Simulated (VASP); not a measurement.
# Fe (P4/nmm) in VASP: notebook

The runs below take Fe through single point, with PBE.

Everything below comes from runs of VASP 6.6.1. Logs are shortened: lines on timing, memory, paths and dates and some standing lists are left out, and cuts for length are marked.

## Step 1: The cell of the first run

Symmetry: P4/nmm, No. 129, tetragonal system. Conventional cell: a = 2.866 Å, b = 2.866 Å, c = 2.866 Å, α = 90.00°, β = 90.00°, γ = 90.00°. Within 3.2 Å of Fe (site symmetry 4mm) lie 14 Fe at 2.46 to 2.87 Å.

## Step 2: Single point, PBE, non-collinear spin, typed start

INCAR

```
  ALGO = Normal
  EDIFF = 1E-6
  ENCUT = 600
  GGA = PE
  GGA_COMPAT = False
  ISIF = 2
  ISMEAR = -1
  LASPH = True
  LCHARG = True
  LMAXMIX = 4
  LNONCOLLINEAR = True
  LORBIT = 11
  LREAL = False
  LVHAR = True
  LWAVE = False
  MAGMOM = 0 0 2 1.414 0 1.414
  NBANDS = 28
  NELM = 200
  PREC = Accurate
  SIGMA = 0.27211386245988
```

KPOINTS

```
k-points
0
Gamma
  2 2 2
```

POSCAR

```
Fe
1.0
    2.8660000000      0.0000000000      0.0000000000
    0.0000000000      2.8660000000      0.0000000000
    0.0000000000      0.0000000000      2.8660000000
Fe
2
Direct
    0.0034891835      0.0000000000      0.0000000000
    0.5200000000      0.5000000000      0.5000000000
```

Potentials or basis: VASP PAW PBE potentials, release 64 (Fe).

Launch:

```console
cat potpaw_PBE.64/Fe/POTCAR > POTCAR
mpirun -np 1 vasp_ncl > vasp.out
```

OUTCAR:

```text
EDIFF = 1E-6
   ENCUT = 600
   GGA = PE
   ISIF = 2
   ISMEAR = -1
   LASPH = True
   LNONCOLLINEAR = True
   LORBIT = 11
   LREAL = False
   NELM = 200
   PREC = Accurate

 ion  position               nearest neighbor table
   1  0.003  0.000  0.000-   2 2.46   2 2.46   2 2.46   2 2.46   2 2.51   2 2.51   2 2.51   2 2.51

   2  0.520  0.500  0.500-   1 2.46   1 2.46   1 2.46   1 2.46   1 2.51   1 2.51   1 2.51   1 2.51

  LATTYP: Found a simple cubic cell.
 ALAT       =     2.8660000000

  Lattice vectors:

 A1 = (   2.8660000000,   0.0000000000,   0.0000000000)
 A2 = (   0.0000000000,   2.8660000000,   0.0000000000)
 A3 = (   0.0000000000,   0.0000000000,   2.8660000000)

Analysis of symmetry for initial positions (statically):
=====================================================================
 Subroutine PRICEL returns:
 Original cell was already a primitive cell.

 Routine SETGRP: Setting up the symmetry group for a
 simple cubic supercell.

 Subroutine GETGRP returns: Found 16 space group operations
 (whereof  8 operations were pure point group operations)
 out of a pool of 48 trial point group operations.

The static configuration has the point symmetry C_4v.
 The point group associated with its full space group is D_4h.

Analysis of symmetry for dynamics (positions and initial velocities):
=====================================================================
 Subroutine PRICEL returns:
 Original cell was already a primitive cell.

 Routine SETGRP: Setting up the symmetry group for a
 simple cubic supercell.

 Subroutine GETGRP returns: Found 16 space group operations
 (whereof  8 operations were pure point group operations)
 out of a pool of 48 trial point group operations.

The dynamic configuration has the point symmetry C_4v.
 The point group associated with its full space group is D_4h.

Analysis of structural, dynamic, and magnetic symmetry:
=====================================================================
 Subroutine PRICEL returns:
 Original cell was already a primitive cell.

 Routine SETGRP: Setting up the symmetry group for a
 simple cubic supercell.

 Subroutine GETGRP returns: Found  1 space group operations
 (whereof  1 operations were pure point group operations)
 out of a pool of 48 trial point group operations.

The overall configuration has the point symmetry C_1 .

 Subroutine INISYM returns: Found  1 space group operations
 (whereof  1 operations are pure point group operations),
 and found     1 'primitive' translations

----------------------------------------------------------------------------------------

                                     Primitive cell

  volume of cell :      23.5412

  direct lattice vectors                    reciprocal lattice vectors
     2.866000000  0.000000000  0.000000000     0.348918353  0.000000000  0.000000000
     0.000000000  2.866000000  0.000000000     0.000000000  0.348918353  0.000000000
     0.000000000  0.000000000  2.866000000     0.000000000  0.000000000  0.348918353

  length of vectors
     2.866000000  2.866000000  2.866000000     0.348918353  0.348918353  0.348918353

  position of ions in fractional coordinates (direct lattice)
     0.003489184  0.000000000  0.000000000
     0.520000000  0.500000000  0.500000000

  ion indices of the primitive-cell ions
   primitive index   ion index
                 1           1
                 2           2

----------------------------------------------------------------------------------------

 KPOINTS: k-points

Automatic generation of k-mesh.
 Grid dimensions read from file:
 generate k-points for:    2    2    2

 Generating k-lattice:

  Cartesian coordinates                     Fractional coordinates (reciprocal lattice)
     0.174459177  0.000000000  0.000000000     0.500000000  0.000000000  0.000000000
     0.000000000  0.174459177  0.000000000     0.000000000  0.500000000  0.000000000
     0.000000000  0.000000000  0.174459177     0.000000000  0.000000000  0.500000000

  Length of vectors
     0.174459177  0.174459177  0.174459177

  Shift w.r.t. Gamma in fractional coordinates (k-lattice)
     0.000000000  0.000000000  0.000000000

 Subroutine IBZKPT returns following result:
 ===========================================

 Found      8 irreducible k-points:

 Following reciprocal coordinates:
            Coordinates               Weight
  0.000000  0.000000  0.000000      1.000000
  0.500000  0.000000  0.000000      1.000000
  0.000000  0.500000  0.000000      1.000000
  0.000000  0.000000  0.500000      1.000000
  0.500000  0.500000  0.000000      1.000000
  0.000000  0.500000  0.500000      1.000000
  0.500000  0.000000  0.500000      1.000000
  0.500000  0.500000  0.500000      1.000000
   k-points           NKPTS =      8   k-points in BZ     NKDIM =      8   number of bands    NBANDS=     28
   number of dos      NEDOS =    301   number of ions     NIONS =      2
   total plane-waves  NPLWV =  13824
   dimension x,y,z NGX =    24 NGY =   24 NGZ =   24
   dimension x,y,z NGXF=    48 NGYF=   48 NGZF=   48
   ions per type =               2
   NGX,Y,Z   is equivalent  to a cutoff of  13.92, 13.92, 13.92 a.u.
   NGXF,Y,Z  is equivalent  to a cutoff of  27.84, 27.84, 27.84 a.u.
 SYSTEM =  unknown system
   PREC   = accura    normal or accurate (medium, high low for compatibility)
   ISTART =      0    job   : 0-new  1-cont  2-samecut
   ICHARG =      2    charge: 1-file 2-atom 10-const
   ISPIN  =      1    spin polarized calculation?
   LNONCOLLINEAR =      T non collinear calculations
   LSORBIT =      F    spin-orbit coupling
   LASPH  =      T    aspherical Exc in radial PAW
   ENCUT  =  600.0 eV  44.10 Ry    6.64 a.u.   5.72  5.72  5.72*2*pi/ulx,y,z
   NELM   =    200;   NELMIN=  2; NELMDL= -5     # of ELM steps
   EDIFF  = 0.1E-05   stopping-criterion for ELM
   LREAL  =      F    real-space projection
   EDIFFG = 0.1E-04   stopping-criterion for IOM
   NSW    =      0    number of steps for IOM
   IBRION =     -1    ionic relax: 0-MD 1-quasi-New 2-CG
   NFREE  =      0    steps in history (QN), initial steepest desc. (CG)
   ISIF   =      2    stress and relaxation
   ISYM   =      2    0-nonsym 1-usesym 2-fastsym
   POTIM  = 0.5000    time-step for ionic-motion
   TEBEG  =    0.0;   TEEND  =   0.0 temperature during run
   PSTRESS=    0.0 pullay stress
   NELECT =      16.0000    total number of electrons
   NUPDOWN=      -1.0000    fix difference up-down
   EMIN   =  10.00;   EMAX   =-10.00  energy-range for DOS
   EFERMI =   0.00;   METHOD = LEGACY
   ISMEAR =    -1;   SIGMA  =   0.27  broadening in eV -4-tet -1-fermi 0-gaus
   EFERMI_NEDOS =   21; number of points for ismear=-14 and -15
   IALGO  =     38    algorithm
   IMIX   =      4    mixing-type and parameters
     AMIX     =   0.40;   BMIX     =  1.00
     AMIX_MAG =   1.60;   BMIX_MAG =  1.00
  volume/ion in A,a.u.               =      11.77        79.43
  Fermi-wavevector in a.u.,A,eV,Ry     =   1.439368  2.720012 28.188298  2.071781
  Thomas-Fermi vector in A             =   2.558232
   LORBIT       =     11    0 simple, 1 ext, 2 COOP (PROOUT), +10 PAW based schemes
   GGA     = PE    functional components
   LHFCALC =     F    Hartree Fock is set to
   AEXX    =    0.0000 exact exchange contribution
   IVDW    =     0    specifies the selected vdW correction
   LEPSILON=     F    determine dielectric tensor
   LRPA    =     F    only Hartree local field effects (RPA)
  energy-cutoff  :      600.00
  volume of cell :       23.54
 maximum number of plane-waves:      1680
 NGX is ok and might be reduce to    24

 number of electron      15.9999993 magnetization       1.6752509     -0.0001844      4.0447013

 number of electron      15.9999993 magnetization       1.5937988      0.0001134      3.8490541

 Free energy of the ion-electron system (eV)
  ---------------------------------------------------
  ext. energy  EPLUGINS =         0.00000000
  ---------------------------------------------------
  free energy    TOTEN  =       -14.97438724 eV

  energy without entropy =      -14.00085597  energy(sigma->0) =      -14.48762161

 E-fermi :   5.9030     XC(G=0): -12.9047

 val. band max:        5.8337674996   @ k =   0.5000   0.0000   0.0000
 cond. band min:       6.0895212778   @ k =   0.0000   0.0000   0.0000
 fundamental gap:      0.2557537782
 Fermi energy:         5.9030389814

 k-point     1 :       0.0000    0.0000    0.0000
  band No.  band energies     occupation
      1      -2.9386      1.00000
      2      -2.3982      1.00000
      3       0.9271      1.00000
      4       0.9360      1.00000
      5       2.5979      0.99999
      6       2.6049      0.99999
[... 20 lines left out ...]
     27      15.5997      0.00000
     28      15.6242      0.00000
[... 187 lines left out ...]
 k-point     8 :       0.5000    0.5000    0.5000
  band No.  band energies     occupation
      1       2.4246      1.00000
      2       2.4246      1.00000
      3       2.4485      1.00000
      4       2.4485      1.00000
      5       2.4659      1.00000
      6       2.4659      1.00000
[... 20 lines left out ...]
     27      14.6889      0.00000
     28      14.6889      0.00000

------------------------ aborting loop because EDIFF is reached ----------------------------------------

  FORCE on cell =-STRESS in cart. coord.  units (eV):
  Direction    XX          YY          ZZ          XY          YZ          ZX
  --------------------------------------------------------------------------------------
  -------------------------------------------------------------------------------------
  Total        1.2831606      1.3507545      1.3504811     -0.0000001      0.0000022      0.0000004
  in kB       87.3299131     91.9302545     91.9116434     -0.0000091      0.0001480      0.0000259
  external PRESSURE =      90.3906037 kB  Pullay stress =       0.0000000 kB

 VOLUME and BASIS-vectors are now :
 -----------------------------------------------------------------------------
  energy-cutoff  :      600.00
  volume of cell :       23.54
      direct lattice vectors                 reciprocal lattice vectors
     2.866000000  0.000000000  0.000000000     0.348918353  0.000000000  0.000000000
     0.000000000  2.866000000  0.000000000     0.000000000  0.348918353  0.000000000
     0.000000000  0.000000000  2.866000000     0.000000000  0.000000000  0.348918353

 POSITION                                       TOTAL-FORCE (eV/Angst)
 -----------------------------------------------------------------------------------
      0.01000      0.00000      0.00000         0.165214     -0.000000     -0.000000
      1.49032      1.43300      1.43300        -0.165214      0.000000      0.000000
 -----------------------------------------------------------------------------------
    total drift:                                0.000161      0.000001      0.000000

  FREE ENERGIE OF THE ION-ELECTRON SYSTEM (eV)
  ---------------------------------------------------
  free  energy   TOTEN  =       -14.9743872413 eV

  energy  without entropy=      -14.0008559706  energy(sigma->0) =      -14.48762161

 total charge

# of ion       s       p       d       tot
------------------------------------------
    1        0.471   0.511   6.233   7.215
    2        0.471   0.511   6.233   7.215
--------------------------------------------------
tot          0.943   1.021  12.466  14.430

 magnetization (x)

# of ion       s       p       d       tot
------------------------------------------
    1       -0.011   0.028  -0.222  -0.206
    2        0.018   0.050   1.675   1.743
--------------------------------------------------
tot          0.007   0.078   1.453   1.538

 magnetization (y)

# of ion       s       p       d       tot
------------------------------------------
    1        0.000   0.000   0.001   0.001
    2       -0.000  -0.000  -0.000  -0.000
--------------------------------------------------
tot          0.000   0.000   0.000   0.000

 magnetization (z)

# of ion       s       p       d       tot
------------------------------------------
    1        0.014   0.099   2.147   2.260
    2        0.002   0.089   1.362   1.453
--------------------------------------------------
tot          0.016   0.188   3.509   3.713
```

It took 35 s on 1 thread of Intel Xeon (Emerald Rapids), shared host; peak memory 0.19 GiB.

What came out:

```
Free energy                                           : -14.9744 eV
Pressure                                              : 9.0 GPa
Largest force                                         : 0.165 eV/Å
Band gap on the k mesh                                : zero (bands 16 and 17 overlap by 0.61 eV)
Net moment                                            : 4.17 μB per cell
Valence electrons inside the program's atomic spheres : Fe 7.21
```

Forces on the atoms (eV/Å):
```
Fe   0.165  0.000  0.000
Fe  -0.165  0.000  0.000
```

Moments on the atoms (μB; x, y, z):
```
Fe  -0.21  0.00  2.26
Fe   1.74  0.00  1.45
```

Caveat: the k points lie up to 1.10 Å⁻¹ apart, too coarse for converged energies and pressures of a metal; so wide a smearing shifts energies and pressures.

## Step 3: Single point, PBE, non-collinear spin, typed start

INCAR

```
PREC = Accurate
ENCUT = 600
EDIFF = 1E-6
ISMEAR = -1
SIGMA = 0.27211386245988
LREAL = F
LASPH = T
NELM = 200
ALGO = Normal
ISIF = 2
LWAVE = F
LCHARG = T
LNONCOLLINEAR = T
MAGMOM = 0 0 2 0.684 0 1.879
LORBIT = 11
LMAXMIX = 4
GGA = PE
LVHAR = T
NBANDS = 28
GGA_COMPAT = F
```

KPOINTS

```
regular mesh
0
Gamma
  2 2 2
```

POSCAR is that of step 2.

Potentials or basis: VASP PAW PBE potentials, release 64 (Fe).

Launch:

```console
cat potpaw_PBE.64/Fe/POTCAR > POTCAR
mpirun -np 1 vasp_ncl > vasp.out
```

Wall time 40 s (1 thread of Intel Xeon 8481C, shared host); peak memory 0.2 GiB.

The run converged. Its results:

| Property | Result |
| --- | --- |
| Free energy | -14.9779 eV |
| Pressure | 9.0 GPa |
| Largest force | 0.105 eV/Å |
| Band gap on the k mesh | zero (bands 16 and 17 overlap by 0.44 eV) |
| Net moment | 4.66 μB per cell |
| Valence electrons inside the program's atomic spheres | Fe 7.22 |

Forces in eV/Å, atoms in the order of the input:
```
Fe   0.105  0.000  0.000
Fe  -0.105  0.000  0.000
```

Stress tensor (GPa, compression positive):
```
8.69 0.00 0.00
0.00 9.22 0.00
0.00 0.00 9.22
```

Levels at points of the mesh, in eV from the Fermi level:
```tsv
k point	band 12	band 13	band 14	band 15	band 16	band 17	band 18	band 19	band 20	band 21
(0.00, 0.00, 0.00)	-0.62	-0.60	-0.60	-0.08	-0.07	-0.06	1.38	1.41	1.95	1.95
(0.50, 0.00, 0.00)	-1.13	-1.06	-0.71	-0.26	-0.24	-0.24	-0.23	-0.23	-0.01	0.49
(0.00, 0.50, 0.00)	-1.25	-0.93	-0.93	-0.26	-0.26	-0.19	-0.19	-0.13	-0.13	0.66
(0.00, 0.00, 0.50)	-1.25	-0.93	-0.93	-0.26	-0.26	-0.19	-0.19	-0.13	-0.13	0.66
(0.50, 0.50, 0.00)	-1.10	-0.11	-0.11	0.20	0.20	0.48	0.48	1.26	1.26	1.64
(0.00, 0.50, 0.50)	-1.10	-0.12	-0.12	0.18	0.18	0.49	0.49	1.23	1.23	1.64
(0.50, 0.00, 0.50)	-1.10	-0.11	-0.11	0.20	0.20	0.48	0.48	1.26	1.26	1.64
(0.50, 0.50, 0.50)	-1.94	-1.06	-1.06	-1.06	-1.06	1.68	1.68	1.68	1.68	7.73
```

Moments on the atoms (μB; x, y, z):
```
Fe  0.37 0.00 2.21
Fe  0.41 0.00 2.21
```

Caveat: the k points lie up to 1.10 Å⁻¹ apart, too coarse for converged energies, forces and pressures; so wide a smearing shifts energies and pressures.

## Step 4: Single point, PBE, non-collinear spin, typed start

Changes to INCAR since step 3:

```diff
@@ -11,5 +11,5 @@
 LWAVE = F
-LCHARG = T
+LCHARG = F
 LNONCOLLINEAR = T
-MAGMOM = 0 0 2 0.684 0 1.879
+MAGMOM = -0.743 0 1.857 1.487 0 1.338
 LORBIT = 11
@@ -17,3 +17,2 @@
 GGA = PE
-LVHAR = T
 NBANDS = 28
```

KPOINTS is that of step 3.

POSCAR is that of step 3.

Launch:

```console
cat potpaw_PBE.64/Fe/POTCAR > POTCAR
mpirun -np 1 vasp_ncl > vasp.out
```

Run time: 34 s. Hardware: 1 thread of Intel Xeon (Emerald Rapids), shared host; peak memory 0.2 GiB.

The run converged. Its results:

```
Free energy                                           : -14.9744 eV
Pressure                                              : 9.0 GPa
Largest force                                         : 0.165 eV/Å
Band gap on the k mesh                                : zero (bands 16 and 17 overlap by 0.61 eV)
Net moment                                            : 4.17 μB per cell
Valence electrons inside the program's atomic spheres : Fe 7.21
```

Forces in eV/Å, atoms in the order of the input:
```
Fe   0.165  0.000  0.000
Fe  -0.165  0.000  0.000
```

Stress tensor (GPa, compression positive):
```
8.74 0.00 0.00
0.00 9.20 0.00
0.00 0.00 9.19
```

Levels at points of the mesh, in eV from the Fermi level:
```tsv
k point	band 12	band 13	band 14	band 15	band 16	band 17	band 18	band 19
(0.00, 0.00, 0.00)	-0.99	-0.98	-0.98	0.19	0.19	0.20	1.22	1.24
(0.50, 0.00, 0.00)	-1.23	-1.09	-0.78	-0.29	-0.29	-0.29	-0.28	-0.28
(0.00, 0.50, 0.00)	-1.34	-0.97	-0.97	-0.30	-0.30	-0.25	-0.25	-0.18
(0.00, 0.00, 0.50)	-1.34	-0.97	-0.97	-0.30	-0.30	-0.25	-0.25	-0.18
(0.50, 0.50, 0.00)	-1.16	-0.09	-0.09	0.32	0.32	0.40	0.40	1.12
(0.00, 0.50, 0.50)	-1.16	-0.10	-0.10	0.30	0.30	0.41	0.41	1.09
(0.50, 0.00, 0.50)	-1.16	-0.09	-0.09	0.32	0.32	0.40	0.40	1.12
(0.50, 0.50, 0.50)	-2.01	-1.14	-1.14	-1.14	-1.14	1.63	1.63	1.63
```

Moments on the atoms (μB; x, y, z):
```
Fe  -0.57  0.00  2.20
Fe   1.48  0.00  1.72
```

Caveat: the k points lie up to 1.10 Å⁻¹ apart, too coarse for converged energies and pressures of a metal; so wide a smearing shifts energies and pressures.

The gap in the log of VASP goes by the Fermi energy; the results here count the filled bands.